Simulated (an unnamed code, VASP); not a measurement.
## Ag in VASP and in the unnamed code

File INCAR:

```
SYSTEM = Ag
PREC = Accurate
ENCUT = 520
EDIFF = 1E-6
ISMEAR = 0
SIGMA = 0.15
LREAL = .False.
LASPH = .True.
NELM = 100
ALGO = Fast
ISIF = 2
LWAVE = .False.
LCHARG = .True.
GGA = PE
LELF = .True.
LVHAR = .True.
NBANDS = 42
```

KPOINTS

```
Automatic mesh
0
Gamma
  18 18 4
  0 0 0
```

The input POSCAR:

```
Ag
1.0
    2.0431000000     -2.0431000000      0.0000000000
    2.0431000000      0.0000000000     -2.0431000000
    9.5343304600      7.4914347700      7.4914347700
Ag
6
Direct
    0.6388972217      0.6388972217      0.0833166667
   -0.3055194450     -0.3055194450      0.9166500000
    0.2500138883      0.2500138883      0.2499833333
    0.4722472217      0.4722472217      0.5833166667
   -0.1388694450     -0.1388694450      0.4166500000
    0.0833638883      0.0833638883      0.7499833333
```

Input for the unnamed code:

```yaml
crystal:
  lattice:
    - [2.0431, -2.0431, 0.0]
    - [2.0431, 0.0, -2.0431]
    - [9.53433046, 7.49143477, 7.49143477]
  atoms:
    - { symbol: Ag, position: [0.6388972217, 0.6388972217, 0.0833166667] }
    - { symbol: Ag, position: [-0.305519445, -0.305519445, 0.91665] }
    - { symbol: Ag, position: [0.2500138883, 0.2500138883, 0.2499833333] }
    - { symbol: Ag, position: [0.4722472217, 0.4722472217, 0.5833166667] }
    - { symbol: Ag, position: [-0.138869445, -0.138869445, 0.41665] }
    - { symbol: Ag, position: [0.0833638883, 0.0833638883, 0.7499833333] }
basis:
  ecutwfc: 420
kpoints:
  mp_grid: { grid: [18, 18, 4] }
hamiltonian:
  xc: pbe
scf:
  occupations: { method: gaussian, width: 0.15 }
output:
  forces: true
  stress: true
  eigenvalues: true
```

Alike in both runs: task single point; functional PBE; k mesh 18 × 18 × 4; occupations gaussian, width 0.15 eV; no spin polarisation.

```csv
,VASP,unnamed code
version,VASP 6.6.1,unnamed code
potentials or method,"VASP PAW PBE potentials, release 64 (Ag)","scalar-relativistic, plane waves, PAW"
plane-wave cutoff (eV),520,420
valence electrons in the cell,66,114
```

VASP gave:

* gap on the k mesh at the Fermi level (eV): none
* pressure (GPa): 7.8
* traceless stress, the component that is largest in VASP (GPa): 4.04
* rms of the force components (eV/Å): 0.977

Q: Which values does the unnamed code return?

A: gap on the k mesh at the Fermi level (eV): none; pressure (GPa): 8.0; traceless stress, the component that is largest in VASP (GPa): 4.09; rms of the force components (eV/Å): 0.990.

Atom by atom the forces differ by 0.013 eV/Å (rms over components). A gap of «none» marks a metal or a gap that the smearing closes. VASP's potentials hold 66 valence electrons a cell and the unnamed code's 114, so a difference there can come from the potentials and not from the codes.

Run times:

|  | VASP | unnamed code |
| --- | --- | --- |
| wall time | not given | 55 s |
| run on | 1 core | 2 threads |
| processor | virtual AMD Turin | Intel Xeon Platinum 8175M (Skylake/Cascade Lake) |
| launch command | `mpirun -np 1 vasp_std > vasp.out` | `dft run input.yaml --threads 2 --pin off --max-ram 5120MiB --backend cpu --events-out ev --progress --plain --runs-dir out` |

Each run was timed once on a shared host, so it is rough. A run may also have computed things that aren't shown. The unnamed code was a development build.
